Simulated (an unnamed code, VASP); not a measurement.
# La2SnO4 in VASP and in the unnamed code

```xyz
7
Lattice="3.9579 0.0020 -0.0065 1.9691 3.4502 -0.0048 0.0420 0.2385 9.4304" Properties=species:S:1:pos:R:3 pbc="T T T"
La    5.0999    2.8476    6.2715
La    1.1465    0.5655    3.1727
Sn    3.1273    0.5977    0.0208
O     5.0963    2.8625    3.8186
O     1.1498    0.5767    5.5857
O     3.1147    1.7608    1.6998
O     3.1300    1.8632    7.6815
```

Change from the starting cell: the structure that the rattled cell fell into.

Alike in both runs: functional PBE; k mesh 8 × 8 × 4; occupations gaussian, width 0.02 eV; no spin polarisation.

The unnamed code relaxed the structure, and its values are those at the end. VASP's run is a single point on that final structure, the one shown.

|  | VASP | unnamed code |
| --- | --- | --- |
| version | VASP 6.6.1 | unnamed code |
| potentials or method | VASP PAW PBE potentials, release 64 (La, Sn_d, O) | scalar-relativistic, plane waves, PAW |
| plane-wave cutoff (eV) | 520 | 420 |
| valence electrons in the cell | 60 | 60 |

|  | VASP | unnamed code | unnamed code less VASP |
| --- | --- | --- | --- |
| gap on the k mesh at the Fermi level (eV) | 0.98 | 0.99 | +0.010 |
| least direct gap on the mesh (eV) | 1.27 | 1.28 | +0.009 |
| pressure (GPa) | -0.1 | 0.0 | +0.12 |
| rms of the force components (eV/Å) | 0.026 | 0.004 | -0.0214 |

Spin-orbit coupling is off throughout.

Cost of the runs:

- unnamed code: 116 s of wall time on 1 thread of an AMD EPYC 9R45 (Zen 5), started by `dft run input.yaml --threads 1 --pin off --max-ram 2560MiB --backend cpu --events-out ev --progress --plain --runs-dir out`.

Each run was timed once on a shared host, so it is rough. The unnamed code's time covers its whole relaxation, of 4 steps. The unnamed code was a development build.
